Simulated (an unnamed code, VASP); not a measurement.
## One calculation of Ga2O3, two programs

```
CELL_PARAMETERS angstrom
6.12741 -1.51956 -0.00253
6.12741 1.51956 -0.00253
-1.38364 0.00000 5.47185
ATOMIC_POSITIONS crystal
Ga 0.33995 0.33995 0.68879
Ga 0.66005 0.66005 0.31121
Ga 0.91243 0.91243 0.21109
Ga 0.08757 0.08757 0.78891
O 0.50151 0.50151 0.74312
O 0.49849 0.49849 0.25688
O 0.82688 0.82688 0.43816
O 0.17312 0.17312 0.56184
O 0.16609 0.16609 0.10587
O 0.83391 0.83391 0.89413
```

Change from the starting cell: uniaxial_z strain -3.0%.

Alike in both runs: task single point; functional PBE; k mesh 8 × 8 × 4; occupations fermi-dirac, width 0.02 eV; no spin polarisation.

|  | VASP | unnamed code |
| --- | --- | --- |
| version | VASP 6.6.1 | unnamed code |
| potentials or method | VASP PAW PBE potentials, release 64 (Ga_d, O) | plane waves, PAW |
| plane-wave cutoff (eV) | 520 | 420 |
| valence electrons in the cell | 88 | 88 |

The unnamed code gave:

* gap on the k mesh at the Fermi level (eV): 2.54
* pressure (GPa): 14.6
* traceless stress, the component that is largest in VASP (GPa): 4.36
* rms of the force components (eV/Å): 0.069

Question: What did VASP give for the same quantities?

Answer: gap on the k mesh at the Fermi level (eV): 2.53; pressure (GPa): 15.2; traceless stress, the component that is largest in VASP (GPa): 4.29; rms of the force components (eV/Å): 0.071.

Atom by atom the forces differ by 0.011 eV/Å (rms over components). The functional is the same, so the differences come from potentials, cutoffs and numerics.

How long it took:

|  | VASP | unnamed code |
| --- | --- | --- |
| wall time | not given | 11 s |
| run on | 1 core | 2 threads |
| processor | Intel Xeon 6975P-C (Granite Rapids) | AMD EPYC 7R13 (Zen 3) |
| launch command | `mpirun -np 1 vasp_std > vasp.out` | `dft run input.yaml --threads 2 --pin off --max-ram 29491MiB --backend cpu --events-out ev --progress --plain --runs-dir out` |

Each run was timed once on a host shared with other jobs, which can slow it. A time includes anything else that the run computed. The unnamed code was a development build.
